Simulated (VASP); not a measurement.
Input of a VASP 6.6.1 run:

The input INCAR:

```
PREC = Accurate
ENCUT = 520
EDIFF = 1E-7
ISMEAR = -1
SIGMA = 0.05
LREAL = Auto
LASPH = True
NELM = 100
ALGO = Normal
ISIF = 2
LWAVE = False
LCHARG = True
GGA = PS
LELF = True
LVHAR = True
NBANDS = 82
```

KPOINTS

```
Automatic mesh
0
Gamma
  2 2 2
  0.5 0.5 0.5
```

The input POSCAR:

```
YS
1.0
   -5.5055303665     -5.5055303665      0.0000000000
   -5.5055303665      0.0000000000     -5.5055303665
    0.0000000000     -5.5055303665     -5.5055303665
Y S
8 8
Direct
    0.2278625158      0.2753000890      0.2540643511
    0.7456894662      0.2671700821      0.2406026144
    0.2245562948      0.7444689661      0.2738191236
    0.7478072458      0.7309507408      0.2473951480
    0.2461344157      0.2564867335      0.7456494155
    0.7633434420      0.2512681627      0.7372088118
    0.2636405402      0.7704520214      0.7382026307
    0.7790356631      0.7145730271      0.7499908683
    0.4862389855      0.4961408471      0.5246999485
    0.0108869620      0.4815682275      0.5141501929
    0.5164408896      0.0025338158      0.4945565311
   -0.0062205633      0.0019851857      0.4954949511
    0.4838991564      0.5050418969      0.0077123360
    0.0119502565      0.5049083948     -0.0029302354
    0.4972982288      0.0019054477     -0.0048435842
    0.0048592049     -0.0236728328      0.0073964718
```

Potentials or basis: VASP PAW PBE potentials, release 64 (Y_sv, S).

Run with:

```console
$ cat potpaw_PBE.64/Y_sv/POTCAR potpaw_PBE.64/S/POTCAR > POTCAR
$ mpirun -np 1 vasp_std > vasp.out
```

Problem. Predict the pressure.

Solution. -0.9 GPa.

Problem. Estimate the largest force.

Solution. 1.510 eV/Å.

Stress tensor (GPa, compression positive):
```
-1.16 -0.01 -0.08
-0.01 -1.04  0.11
-0.08  0.11 -0.38
```

Caveat: the k points lie up to 0.49 Å⁻¹ apart; the PAW data sets were made with another functional, which shifts forces and pressure a little.

Cost: the PBEsol single point behind this (16 atoms in its input) needed 20 min of wall time on one MPI rank of Intel Xeon Platinum 8488C (Sapphire Rapids). The host was shared, so the time is rough.
